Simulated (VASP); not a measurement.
# NaH (F-43m) in VASP: G0W0 quasiparticle levels with r2SCAN

Aim: the G0W0 quasiparticle levels of NaH with r2SCAN.

Program: VASP 6.6.1. These are calculated values, not measurements. Logs are shortened: lines on timing, memory, paths and dates and some standing lists are left out, and cuts for length are marked.

### Step 1. The cell of the first run

Symmetry: F-43m, No. 216, cubic system. Conventional cell: a = 5.194 Å, b = 5.194 Å, c = 5.194 Å, α = 90.00°, β = 90.00°, γ = 90.00°. Within 3.0 Å of Na (site symmetry -43m) lie 4 H at 2.25 Å. Within 3.0 Å of H (site symmetry -43m) lie 4 Na at 2.25 Å.

### Step 2. G0W0 quasiparticle levels, r2SCAN

Input file POSCAR:

```
NaH
1.0
    0.0000000000      2.5969210614      2.5969210614
    2.5969210614      0.0000000000      2.5969210614
    2.5969210614      2.5969210614      0.0000000000
Na H
1 1
Direct
    0.0000000000      0.0000000000      0.0000000000
    0.2500000000      0.2500000000      0.2500000000
```

Input file INCAR.step1:

```
SYSTEM = NaH
PREC = Accurate
ENCUT = 500
EDIFF = 1E-8
ISMEAR = 0
SIGMA = 0.01
LREAL = .False.
LASPH = .True.
NELM = 80
ALGO = Normal
LWAVE = .True.
LCHARG = .False.
METAGGA = R2SCAN
LMIXTAU = .True.
```

Input file INCAR.step2:

```
SYSTEM = NaH
PREC = Accurate
ENCUT = 500
EDIFF = 1E-8
ISMEAR = 0
SIGMA = 0.01
LREAL = .False.
LASPH = .True.
NELM = 1
ALGO = Exact
LWAVE = .True.
LCHARG = .False.
METAGGA = R2SCAN
LMIXTAU = .True.
NBANDS = 35
LOPTICS = .True.
ISTART = 1
```

Input file INCAR.step3:

```
SYSTEM = NaH
PREC = Accurate
ENCUT = 500
EDIFF = 1E-8
ISMEAR = 0
SIGMA = 0.01
LREAL = .False.
LASPH = .True.
ALGO = EVGW0
LWAVE = .False.
LCHARG = .False.
METAGGA = R2SCAN
LMIXTAU = .True.
NELMGW = 1
NBANDS = 35
ENCUTGW = 200.0
NOMEGA = 96
PRECFOCK = Fast
ISTART = 1
NBANDSGW = 13
OMEGAMAX = 20
```

Input file KPOINTS:

```
regular mesh
0
Gamma
  4 4 4
  0 0 0
```

Potentials or basis: VASP PAW PBE potentials, release 64 (Na_sv_GW, H_GW).

Launch:

```sh
$ cat potpaw_PBE.64/Na_sv_GW/POTCAR potpaw_PBE.64/H_GW/POTCAR > POTCAR
$ cp INCAR.step1 INCAR
$ mpirun -np 1 vasp_std > vasp.out
$ cp INCAR.step2 INCAR
$ mpirun -np 1 vasp_std > vasp.out
$ cp INCAR.step3 INCAR
$ mpirun -np 1 vasp_std > vasp.out
```

OUTCAR:

```text
SYSTEM = NaH
   PREC = Accurate
   ENCUT = 500
   EDIFF = 1E-8
   ISMEAR = 0
   LREAL = .False.
   LASPH = .True.
   METAGGA = R2SCAN
   NELMGW = 1
   ENCUTGW = 200.0
   PRECFOCK = Fast
   ISTART = 1

 ion  position               nearest neighbor table
   1  0.000  0.000  0.000-
   2  0.250  0.250  0.250-

  LATTYP: Found a face centered cubic cell.
 ALAT       =     5.1938421228

  Lattice vectors:

 A1 = (   0.0000000000,   2.5969210614,   2.5969210614)
 A2 = (   2.5969210614,   0.0000000000,   2.5969210614)
 A3 = (   2.5969210614,   2.5969210614,   0.0000000000)

Analysis of symmetry for initial positions (statically):
=====================================================================
 Subroutine PRICEL returns:
 Original cell was already a primitive cell.

 Routine SETGRP: Setting up the symmetry group for a
 face centered cubic supercell.

 Subroutine GETGRP returns: Found 24 space group operations
 (whereof 24 operations were pure point group operations)
 out of a pool of 48 trial point group operations.

The static configuration has the point symmetry T_d .

Analysis of symmetry for dynamics (positions and initial velocities):
=====================================================================
 Subroutine PRICEL returns:
 Original cell was already a primitive cell.

 Routine SETGRP: Setting up the symmetry group for a
 face centered cubic supercell.

 Subroutine GETGRP returns: Found 24 space group operations
 (whereof 24 operations were pure point group operations)
 out of a pool of 48 trial point group operations.

The dynamic configuration has the point symmetry T_d .

 Subroutine INISYM returns: Found 24 space group operations
 (whereof 24 operations are pure point group operations),
 and found     1 'primitive' translations

----------------------------------------------------------------------------------------

                                     Primitive cell

  volume of cell :      35.0273

  direct lattice vectors                    reciprocal lattice vectors
     0.000000000  2.596921061  2.596921061    -0.192535694  0.192535694  0.192535694
     2.596921061  0.000000000  2.596921061     0.192535694 -0.192535694  0.192535694
     2.596921061  2.596921061  0.000000000     0.192535694  0.192535694 -0.192535694

  length of vectors
     3.672600985  3.672600985  3.672600985     0.333481605  0.333481605  0.333481605

  position of ions in fractional coordinates (direct lattice)
     0.000000000  0.000000000  0.000000000
     0.250000000  0.250000000  0.250000000

  ion indices of the primitive-cell ions
   primitive index   ion index
                 1           1
                 2           2

----------------------------------------------------------------------------------------

 KPOINTS: regular mesh

Automatic generation of k-mesh.
 Grid dimensions read from file:
 generate k-points for:    4    4    4

 Generating k-lattice:

  Cartesian coordinates                     Fractional coordinates (reciprocal lattice)
    -0.048133924  0.048133924  0.048133924     0.250000000  0.000000000  0.000000000
     0.048133924 -0.048133924  0.048133924     0.000000000  0.250000000  0.000000000
     0.048133924  0.048133924 -0.048133924     0.000000000  0.000000000  0.250000000

  Length of vectors
     0.083370401  0.083370401  0.083370401

  Shift w.r.t. Gamma in fractional coordinates (k-lattice)
     0.000000000  0.000000000  0.000000000

 Subroutine IBZKPT returns following result:
 ===========================================

 Found      8 irreducible k-points:

 Following reciprocal coordinates:
            Coordinates               Weight
  0.000000  0.000000  0.000000      1.000000
  0.250000  0.000000  0.000000      8.000000
  0.500000  0.000000  0.000000      4.000000
  0.250000  0.250000  0.000000      6.000000
  0.500000  0.250000  0.000000     24.000000
 -0.250000  0.250000  0.000000     12.000000
  0.500000  0.500000  0.000000      3.000000
 -0.250000  0.500000  0.250000      6.000000
   k-points           NKPTS =      8   k-points in BZ     NKDIM =     64   number of bands    NBANDS=     35
   number of dos      NEDOS =    301   number of ions     NIONS =      2
   total plane-waves  NPLWV =  21952
   dimension x,y,z NGX =    28 NGY =   28 NGZ =   28
   dimension x,y,z NGXF=    56 NGYF=   56 NGZF=   56
   ions per type =               1   1
   NGX,Y,Z   is equivalent  to a cutoff of  12.67, 12.67, 12.67 a.u.
   NGXF,Y,Z  is equivalent  to a cutoff of  25.35, 25.35, 25.35 a.u.
 SYSTEM =  NaH
   PREC   = accura    normal or accurate (medium, high low for compatibility)
   ISTART =      1    job   : 0-new  1-cont  2-samecut
   ICHARG =      0    charge: 1-file 2-atom 10-const
   ISPIN  =      1    spin polarized calculation?
   LNONCOLLINEAR =      F non collinear calculations
   LSORBIT =      F    spin-orbit coupling
   LASPH  =      T    aspherical Exc in radial PAW
   ENCUT  =  500.0 eV  36.75 Ry    6.06 a.u.   6.70  6.70  6.70*2*pi/ulx,y,z
   NELM   =     60;   NELMIN=  2; NELMDL=  0     # of ELM steps
   EDIFF  = 0.1E-07   stopping-criterion for ELM
   LREAL  =      F    real-space projection
   EDIFFG = 0.1E-06   stopping-criterion for IOM
   NSW    =      0    number of steps for IOM
   IBRION =     -1    ionic relax: 0-MD 1-quasi-New 2-CG
   NFREE  =      0    steps in history (QN), initial steepest desc. (CG)
   ISIF   =      0    stress and relaxation
   ISYM   =      3    0-nonsym 1-usesym 2-fastsym
   POTIM  = 0.5000    time-step for ionic-motion
   TEBEG  =    0.0;   TEEND  =   0.0 temperature during run
   PSTRESS=    0.0 pullay stress
   NELECT =      10.0000    total number of electrons
   NUPDOWN=      -1.0000    fix difference up-down
   EMIN   =  10.00;   EMAX   =-10.00  energy-range for DOS
   EFERMI =   0.00;   METHOD = LEGACY
   ISMEAR =     0;   SIGMA  =   0.01  broadening in eV -4-tet -1-fermi 0-gaus
   EFERMI_NEDOS =   21; number of points for ismear=-14 and -15
   IALGO  =     38    algorithm
   IMIX   =      4    mixing-type and parameters
     AMIX     =   0.40;   BMIX     =  1.00
     AMIX_MAG =   1.60;   BMIX_MAG =  1.00
  volume/ion in A,a.u.               =      17.51       118.19
  Fermi-wavevector in a.u.,A,eV,Ry     =   1.077969  2.037065 15.810190  1.162016
  Thomas-Fermi vector in A             =   2.213895
   LORBIT       =      0    0 simple, 1 ext, 2 COOP (PROOUT), +10 PAW based schemes
   METAGGA = R2SCAN    functional components
   LHFCALC =     T    Hartree Fock is set to
   PRECFOCK=fast      Normal, Fast or Accurate (Low or Medium for compatibility)
   ENCUT4O =  -1.0   cutoff for four orbital integrals eV
   NKREDX  =     1    reduce k-point grid by
   NKREDY  =     1    reduce k-point grid by
   NKREDZ  =     1    reduce k-point grid by
   AEXX    =    1.0000 exact exchange contribution
   HFSCREEN=    0.0000 screening length (either q_TF or 0.3 A-1)
   HFSCREENC=   0.0000 screening length for correlation (either q_TF or 0.3 A-1)
   ENCUTFOCK=  -1.0 apply spherical cutoff to Coloumb kernel
   IVDW    =     0    specifies the selected vdW correction
   LEPSILON=     F    determine dielectric tensor
   LRPA    =     F    only Hartree local field effects (RPA)
   LRPAFORCE           =     F    calculate RPA forces
   ENCUTGW             = 200.0    cutoff for response function in eV
   ENCUTGWSOFT         = 160.0    soft cutoff for Coulomb kernel in GW response function in eV
   ENCUTLF             =  -1.0    cutoff for local field effects
   NELMGW              =     1    number of iterations in solving QP/BSE equation
   NELMHF              =     1    number of iterations in the inner HF iteration
   NKREDLFX            =     1    NKREDLFY  =   1   NKREDLFZ  =   1
 non-spin polarized calculation
 Gauss-broadening in eV      SIGMA  =   0.01
  energy-cutoff  :      500.00
  volume of cell :       35.03
 maximum number of plane-waves:       896
 NGX is ok and might be reduce to    28
  NGX = 16; NGY = 16; NGZ = 16
   NGX = 13   NGY = 13   NGZ = 13
 maximum number of plane-waves:       229

 QP shifts <psi_nk| G(iteration)W_0 |psi_nk>: iteration 1
 for sc-GW calculations column KS-energies equals QP-energies in previous step
 and V_xc(KS)=  KS-energies - (<T + V_ion + V_H > + <T+V_H+V_ion>^1  + <V_x>^1)

 k-point   1 :       0.0000    0.0000    0.0000
  band No.  KS-energies  QP-energies   sigma(KS)   V_xc(KS)     V^pw_x(r,r')   Z            occupation Imag(sigma)

      1     -54.5843     -61.6000     -41.9398     -32.2056     -49.3135       0.7207       2.0000       0.3873
      2     -25.0145     -29.3269     -35.4598     -29.7595     -41.5001       0.7565       2.0000       0.0810
      3     -25.0145     -29.3269     -35.4598     -29.7595     -41.5001       0.7565       2.0000       0.0810
      4     -25.0145     -29.3269     -35.4598     -29.7595     -41.5001       0.7565       2.0000       0.0810
      5      -5.1695      -6.5192     -10.8999      -8.9661     -13.3210       0.6979       2.0000       0.1391
      6       6.5124       7.3564      -7.4222      -8.5997      -4.1536       0.7167       0.0000      -0.1467
      7      11.7228      12.7361      -5.2791      -6.5081      -1.8372       0.8246       0.0000      -0.5582
      8      11.7228      12.7361      -5.2791      -6.5081      -1.8372       0.8246       0.0000      -0.5582
      9      11.7228      12.7361      -5.2791      -6.5081      -1.8372       0.8246       0.0000      -0.5582
     10      14.8759      15.2909      -5.5789      -6.1068      -1.8478       0.7862       0.0000      -0.8008
     11      14.8759      15.2909      -5.5789      -6.1068      -1.8478       0.7862       0.0000      -0.8008
     12      14.8759      15.2909      -5.5789      -6.1068      -1.8478       0.7862       0.0000      -0.8008
     13      17.3194      17.6721      -3.9876      -4.4150      -0.6124       0.8252       0.0000      -0.9893

 k-point   2 :       0.2500    0.0000    0.0000
  band No.  KS-energies  QP-energies   sigma(KS)   V_xc(KS)     V^pw_x(r,r')   Z            occupation Imag(sigma)

      1     -54.5832     -61.6118     -41.9421     -32.2082     -49.3160       0.7221       2.0000       0.3873
      2     -25.0377     -29.3228     -35.3949     -29.6913     -41.4277       0.7513       2.0000       0.0835
      3     -25.0177     -29.3282     -35.4503     -29.7515     -41.4902       0.7564       2.0000       0.0812
      4     -25.0177     -29.3282     -35.4503     -29.7515     -41.4902       0.7564       2.0000       0.0812
      5      -4.3155      -5.6750     -11.2465      -9.3615     -13.3814       0.7213       2.0000       0.1029
      6       4.1677       5.0588      -6.3041      -7.4491      -3.5772       0.7783       0.0000      -0.0731
      7       9.9858      10.6148      -6.2286      -7.0270      -2.5339       0.7877       0.0000      -0.5228
      8      11.1685      12.0608      -5.4418      -6.5749      -2.0133       0.7875       0.0000      -0.4951
      9      11.1685      12.0608      -5.4418      -6.5749      -2.0133       0.7875       0.0000      -0.4951
     10      14.3935      14.9032      -5.2029      -5.8895      -1.5509       0.7425       0.0000      -0.6968
     11      14.3935      14.9032      -5.2029      -5.8895      -1.5509       0.7425       0.0000      -0.6968
     12      15.2951      15.8466      -4.8169      -5.4868      -1.2561       0.8232       0.0000      -0.8809
     13      17.3929      18.0285      -5.4830      -6.2414      -1.8198       0.8380       0.0000      -1.0249
[... 72 lines left out ...]
      1     -54.5813     -61.6604     -41.9456     -32.2125     -49.3201       0.7273       2.0000       0.3875
      2     -25.0594     -29.3251     -35.3354     -29.6303     -41.3614       0.7477       2.0000       0.0853
      3     -25.0306     -29.3228     -35.4116     -29.7158     -41.4491       0.7536       2.0000       0.0824
      4     -25.0306     -29.3228     -35.4116     -29.7158     -41.4491       0.7536       2.0000       0.0824
      5      -2.3425      -3.6479     -12.6428     -10.8876     -14.4269       0.7437       2.0000       0.0571
      6       3.1886       4.1298      -5.0742      -6.2264      -2.4875       0.8168       0.0000      -0.0560
      7       5.6977       6.1888      -4.8461      -5.4930      -1.6750       0.7593       0.0000      -0.1148
      8       8.1191       8.9589      -5.7727      -6.8767      -2.6374       0.7607       0.0000      -0.1775
      9       8.1191       8.9589      -5.7727      -6.8767      -2.6374       0.7607       0.0000      -0.1775
     10      10.8996      11.7418      -5.7178      -6.7984      -2.1273       0.7794       0.0000      -0.5005
     11      19.7598      20.7961      -6.5300      -7.8558      -2.5160       0.7816       0.0000      -1.4554
     12      22.3809      23.3827      -5.1080      -6.1996      -1.5363       0.9176       0.0000      -1.2593
     13      22.3809      23.3827      -5.1080      -6.1996      -1.5363       0.9176       0.0000      -1.2593

 k-point   8 :      -0.2500    0.5000    0.2500
  band No.  KS-energies  QP-energies   sigma(KS)   V_xc(KS)     V^pw_x(r,r')   Z            occupation Imag(sigma)

      1     -54.5813     -61.6709     -41.9457     -32.2126     -49.3201       0.7284       2.0000       0.3874
      2     -25.0479     -29.3289     -35.3704     -29.6650     -41.3997       0.7503       2.0000       0.0850
      3     -25.0419     -29.3205     -35.3767     -29.6814     -41.4114       0.7512       2.0000       0.0832
      4     -25.0309     -29.3214     -35.4111     -29.7143     -41.4477       0.7531       2.0000       0.0824
      5      -2.2640      -3.5652     -12.7320     -10.9987     -14.4963       0.7507       2.0000       0.0560
      6       4.1177       4.8469      -4.8864      -5.7900      -2.1670       0.8069       0.0000      -0.0676
      7       4.3072       4.9391      -4.9216      -5.7207      -2.0534       0.7907       0.0000      -0.0776
      8       5.4956       6.7654      -5.7983      -7.3863      -2.9673       0.7996       0.0000      -0.0725
      9      12.7725      13.3342      -5.8721      -6.6133      -2.1730       0.7578       0.0000      -0.7112
     10      13.6996      14.6987      -5.3025      -6.5226      -1.8278       0.8189       0.0000      -0.6580
     11      16.0468      16.6684      -5.7607      -6.4966      -2.1001       0.8446       0.0000      -0.9120
     12      16.8103      17.6651      -5.2419      -6.2517      -1.5930       0.8465       0.0000      -0.9453
     13      21.5249      22.3167      -5.9066      -6.9561      -1.8290       0.7545       0.0000      -1.5260
```

Run time: 56 s. Hardware: 1 thread of Intel Xeon 6975P-C (Granite Rapids), shared host; peak memory 0.35 GiB.

Results:

```
Quasiparticle gap                                   : 6.10 eV
Least direct quasiparticle gap                      : 6.84 eV
Band gap of the starting levels on the mesh         : 3.98 eV
Least direct gap of the starting levels on the mesh : 4.71 eV
```

Caveat: the k points lie up to 0.52 Å⁻¹ apart; bands, screening cutoff and mesh are small and nothing is extrapolated, so the quasiparticle values aren't converged; the structure was generated, so it needn't be the stable form of NaH.
